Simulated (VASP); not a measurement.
# Te2Os (Fm-3m) in VASP: further runs, part 2 of 2

VASP 6.6.1.

## 4. Single point, LDA+U, collinear spin

INCAR reads:

```
ALGO     = Normal         # electronic algorithm
EDIFF    = 1E-6           # SCF threshold, eV
ENCUT    = 600            # plane-wave cutoff, eV
GGA      = CA             # functional
GGA_COMPAT= F            
ISIF     = 2              # what is computed and relaxed
ISMEAR   = 0              # smearing method
ISPIN    = 2              # spin polarisation
LASPH    = T              # aspherical terms in the spheres
LCHARG   = F              # write CHGCAR
LDAU     = T              # DFT+U
LDAUJ    = 0 0          
LDAUL    = 2 -1           # shell
LDAUPRINT= 1            
LDAUTYPE = 2            
LDAUU    = 3 0            # U, eV
LMAXMIX  = 4              # l up to which the mixer works
LORBIT   = 11             # projections on sites
LREAL    = F              # projectors in reciprocal space
LWAVE    = F              # write WAVECAR
MAGMOM   = 4 0 0          # initial moments
NBANDS   = 21             # bands
NELM     = 200            # most SCF steps
PREC     = Accurate       # precision mode
SIGMA    = 0.05           # smearing width, eV
```

KPOINTS reads:

```
k-points
0
Gamma
  5 5 5
```

POSCAR reads:

```
Te2Os
1.0
    0.0000000000      3.3554655800      3.3554655800
    3.3554655800      0.0000000000      3.3554655800
    3.3554655800      3.3554655800      0.0000000000
Os Te
1 2
Direct
    0.0000000000      0.0000000000      0.0000000000
    0.2500000000      0.2500000000      0.2500000000
    0.7500000000      0.7500000000      0.7500000000
```

Potentials or basis: VASP PAW LDA potentials, release 64 (Os, Te).

Run with:

```console
$ cat potpaw_LDA.64/Os/POTCAR potpaw_LDA.64/Te/POTCAR > POTCAR
$ mpirun -np 1 vasp_std > vasp.out
```

OUTCAR:

```text
EDIFF = 1E-6
   ENCUT = 600
   GGA = CA
   ISIF = 2
   ISMEAR = 0
   ISPIN = 2
   LASPH = T
   LORBIT = 11
   LREAL = F
   NELM = 200
   PREC = Accurate

 ion  position               nearest neighbor table
   1  0.000  0.000  0.000-   3 2.91   3 2.91   3 2.91   2 2.91   3 2.91   2 2.91   2 2.91   2 2.91

   2  0.250  0.250  0.250-   1 2.91   1 2.91   1 2.91   1 2.91   3 3.36   3 3.36   3 3.36   3 3.36
                             3 3.36   3 3.36
   3  0.750  0.750  0.750-   1 2.91   1 2.91   1 2.91   1 2.91   2 3.36   2 3.36   2 3.36   2 3.36
                             2 3.36   2 3.36

  LATTYP: Found a face centered cubic cell.
 ALAT       =     6.7109311600

  Lattice vectors:

 A1 = (   0.0000000000,   3.3554655800,   3.3554655800)
 A2 = (   3.3554655800,   0.0000000000,   3.3554655800)
 A3 = (   3.3554655800,   3.3554655800,   0.0000000000)

Analysis of symmetry for initial positions (statically):
=====================================================================
 Subroutine PRICEL returns:
 Original cell was already a primitive cell.

 Routine SETGRP: Setting up the symmetry group for a
 face centered cubic supercell.

 Subroutine GETGRP returns: Found 48 space group operations
 (whereof 48 operations were pure point group operations)
 out of a pool of 48 trial point group operations.

The static configuration has the point symmetry O_h .

Analysis of symmetry for dynamics (positions and initial velocities):
=====================================================================
 Subroutine PRICEL returns:
 Original cell was already a primitive cell.

 Routine SETGRP: Setting up the symmetry group for a
 face centered cubic supercell.

 Subroutine GETGRP returns: Found 48 space group operations
 (whereof 48 operations were pure point group operations)
 out of a pool of 48 trial point group operations.

The dynamic configuration has the point symmetry O_h .

[... 182 lines left out ...]
  ---------------------------------------------------
  free energy    TOTEN  =       -16.05355021 eV

  energy without entropy =      -16.05198747  energy(sigma->0) =      -16.05276884

 E-fermi :   7.5513     XC(G=0): -10.6059

 val. band max:        7.3307652379   @ k =   0.4000   0.0000   0.0000
 cond. band min:       7.5743549283   @ k =   0.4000   0.0000   0.0000
 fundamental gap:      0.2435896904
 Fermi energy:         7.5512738310

 spin component 1

 k-point     1 :       0.0000    0.0000    0.0000
  band No.  band energies     occupation
      1      -6.4617      1.00000
      2      -2.0389      1.00000
      3       2.1687      1.00000
      4       2.1687      1.00000
      5       2.1687      1.00000
      6       5.0003      1.00000
[... 229 lines left out ...]
     20      17.3506      0.00000
     21      18.3207      0.00000
 Fermi energy:         7.5512738310

 spin component 2

 k-point     1 :       0.0000    0.0000    0.0000
  band No.  band energies     occupation
      1      -6.4741      1.00000
      2      -2.0587      1.00000
      3       2.2646      1.00000
      4       2.2646      1.00000
      5       2.2646      1.00000
      6       5.0680      1.00000
[... 229 lines left out ...]
     20      17.3574      0.00000
     21      18.3264      0.00000

------------------------ aborting loop because EDIFF is reached ----------------------------------------

  FORCE on cell =-STRESS in cart. coord.  units (eV):
  Direction    XX          YY          ZZ          XY          YZ          ZX
  --------------------------------------------------------------------------------------
  -------------------------------------------------------------------------------------
  Total       -6.1504395     -6.1504395     -6.1504395      0.0000000      0.0000000     -0.0000000
  in kB     -130.4152490   -130.4152490   -130.4152490      0.0000000      0.0000000     -0.0000000
  external PRESSURE =    -130.4152490 kB  Pullay stress =       0.0000000 kB

 VOLUME and BASIS-vectors are now :
 -----------------------------------------------------------------------------
  energy-cutoff  :      600.00
  volume of cell :       75.56
      direct lattice vectors                 reciprocal lattice vectors
     0.000000000  3.355465580  3.355465580    -0.149010618  0.149010618  0.149010618
     3.355465580  0.000000000  3.355465580     0.149010618 -0.149010618  0.149010618
     3.355465580  3.355465580  0.000000000     0.149010618  0.149010618 -0.149010618

 POSITION                                       TOTAL-FORCE (eV/Angst)
 -----------------------------------------------------------------------------------
      0.00000      0.00000      0.00000        -0.000000     -0.000000      0.000000
      1.67773      1.67773      1.67773         0.000000     -0.000000     -0.000000
      5.03320      5.03320      5.03320         0.000000      0.000000      0.000000
 -----------------------------------------------------------------------------------
    total drift:                               -0.000000      0.000000      0.000000

  FREE ENERGIE OF THE ION-ELECTRON SYSTEM (eV)
  ---------------------------------------------------
  free  energy   TOTEN  =       -16.0535502064 eV

  energy  without entropy=      -16.0519874748  energy(sigma->0) =      -16.05276884

 total charge

# of ion       s       p       d       tot
------------------------------------------
    1        0.459   0.398   6.505   7.362
    2        1.419   1.811   0.073   3.303
    3        1.419   1.811   0.073   3.303
--------------------------------------------------
tot          3.298   4.019   6.651  13.968

 magnetization (x)

# of ion       s       p       d       tot
------------------------------------------
    1        0.002   0.000   0.223   0.225
    2        0.004  -0.027   0.000  -0.022
    3        0.004  -0.027   0.000  -0.022
--------------------------------------------------
tot          0.010  -0.053   0.223   0.180
```

OSZICAR:

```text
N       E                     dE             d eps       ncg     rms          rms(c)
DAV:   1     0.103947065136E+03    0.10395E+03   -0.86165E+03   840   0.908E+02
DAV:   2    -0.660776024163E+01   -0.11055E+03   -0.10088E+03   986   0.191E+02
DAV:   3    -0.148153448867E+02   -0.82076E+01   -0.79929E+01   993   0.485E+01
DAV:   4    -0.149304602894E+02   -0.11512E+00   -0.11496E+00  1009   0.668E+00
DAV:   5    -0.149331663429E+02   -0.27061E-02   -0.27059E-02   993   0.101E+00    0.256E+01
DAV:   6    -0.158678646060E+02   -0.93470E+00   -0.15486E+00   999   0.874E+00    0.156E+01
DAV:   7    -0.159150706826E+02   -0.47206E-01   -0.45595E-01  1031   0.494E+00    0.743E+00
DAV:   8    -0.160134024629E+02   -0.98332E-01   -0.84601E-01   970   0.586E+00    0.346E+00
DAV:   9    -0.160309199418E+02   -0.17517E-01   -0.45099E-02   905   0.135E+00    0.218E+00
DAV:  10    -0.160413786363E+02   -0.10459E-01   -0.10162E-02  1013   0.701E-01    0.152E+00
DAV:  11    -0.160477769945E+02   -0.63984E-02   -0.66366E-03   955   0.547E-01    0.109E+00
DAV:  12    -0.160527606609E+02   -0.49837E-02   -0.11729E-02   965   0.842E-01    0.508E-01
DAV:  13    -0.160535117253E+02   -0.75106E-03   -0.33172E-03   950   0.406E-01    0.251E-01
DAV:  14    -0.160535327624E+02   -0.21037E-04   -0.45365E-04   955   0.152E-01    0.211E-01
DAV:  15    -0.160535433557E+02   -0.10593E-04   -0.11904E-04   940   0.690E-02    0.457E-02
DAV:  16    -0.160535498999E+02   -0.65442E-05   -0.11508E-05   925   0.267E-02    0.874E-03
DAV:  17    -0.160535502064E+02   -0.30649E-06   -0.12849E-06   547   0.732E-03
   1 F= -.16053550E+02 E0= -.16052769E+02  d E =-.156273E-02  mag=     0.1280
```

stdout:

```text
POSCAR found type information on POSCAR OsTe
 POSCAR found :  2 types and       3 ions
 scaLAPACK will be used
 LDA part: xc-table for (Slater(with rela. corr.)+CA(PZ))
 , standard interpolation
 POSCAR, INCAR and KPOINTS ok, starting setup
 FFT: planning ... GRIDC
 FFT: planning ... GRID_SOFT
 FFT: planning ... GRID
 WAVECAR not read
 entering main loop
```

Run time: 57 s. Hardware: 1 thread of Intel Xeon 8481C, shared host; peak memory 0.22 GiB.

Results:

```
Free energy                                           : -16.0536 eV
Pressure                                              : -13.0 GPa
Net moment                                            : 0.13 μB per cell
Site moments                                          : Os +0.23; Te -0.02 μB
Valence electrons inside the program's atomic spheres : Os 7.36; Te 3.30
```

Eigenvalues of the final occupation matrices:
```
    site  spin  trace               eigenvalues
site 1 d     1   3.41  0.56 0.56 0.56 0.86 0.86
site 1 d     2   3.18  0.49 0.49 0.49 0.86 0.86
```

Caveat: the cell stands under tension; a moment this small can come from the mesh or the smearing; spin-orbit coupling is left out, which moves the levels of the heavy elements; the U is typed as a test and isn't derived for this compound.

## 5. Single point, LDA+U, collinear spin

INCAR reads:

```
SYSTEM = Te2Os
PREC     = Accurate       ! precision mode
ENCUT    = 600            ! plane-wave cutoff, eV
EDIFF    = 1E-6           ! SCF threshold, eV
ISMEAR   = 0              ! smearing method
SIGMA    = 0.05           ! smearing width, eV
LREAL    = .FALSE.        ! projectors in reciprocal space
LASPH    = .TRUE.         ! aspherical terms in the spheres
NELM     = 200            ! most SCF steps
ALGO     = Normal         ! electronic algorithm
ISIF     = 2              ! what is computed and relaxed
LWAVE    = .FALSE.        ! write WAVECAR
LCHARG   = .FALSE.        ! write CHGCAR
ISPIN    = 2              ! spin polarisation
MAGMOM   = 2 0 0          ! initial moments
LORBIT   = 11             ! projections on sites
NUPDOWN  = 2.0            ! fixed moment
LMAXMIX  = 4              ! l up to which the mixer works
LDAU     = .TRUE.         ! DFT+U
LDAUTYPE = 2            
LDAUL    = 2 -1           ! shell
LDAUU    = 3 0            ! U, eV
LDAUJ    = 0 0          
LDAUPRINT= 1            
GGA      = CA             ! functional
NBANDS   = 21             ! bands
GGA_COMPAT= .FALSE.
```

KPOINTS reads:

```
Automatic mesh
0
G
  5 5 5
  0 0 0
```

POSCAR is that of step 4.

Run with:

```console
$ cat potpaw_LDA.64/Os/POTCAR potpaw_LDA.64/Te/POTCAR > POTCAR
$ mpirun -np 1 vasp_std > vasp.out
```

It used 68 s of CPU time on 1 thread of Intel Xeon 8481C, with other jobs on the host.

Results (log left out):

| Property | Result |
| --- | --- |
| Free energy | -14.9751 eV |
| Pressure | -7.9 GPa |
| Net moment | 2.00 μB per cell |
| Site moments | Os +1.82; Te +0.12 μB |
| Valence electrons inside the program's atomic spheres | Os 7.37; Te 3.31 |

Eigenvalues of the final occupation matrices:
```tsv
site	spin	trace	eigenvalues
site 1 d	1	4.19	0.80 0.80 0.80 0.90 0.90
site 1 d	2	2.40	0.36 0.36 0.36 0.66 0.66
```

Caveat: the cell stands under tension; spin-orbit coupling is left out, which moves the levels of the heavy elements; the total moment is fixed, so each spin has its own Fermi level and the state may be an excited one; the U is typed as a test and isn't derived for this compound.
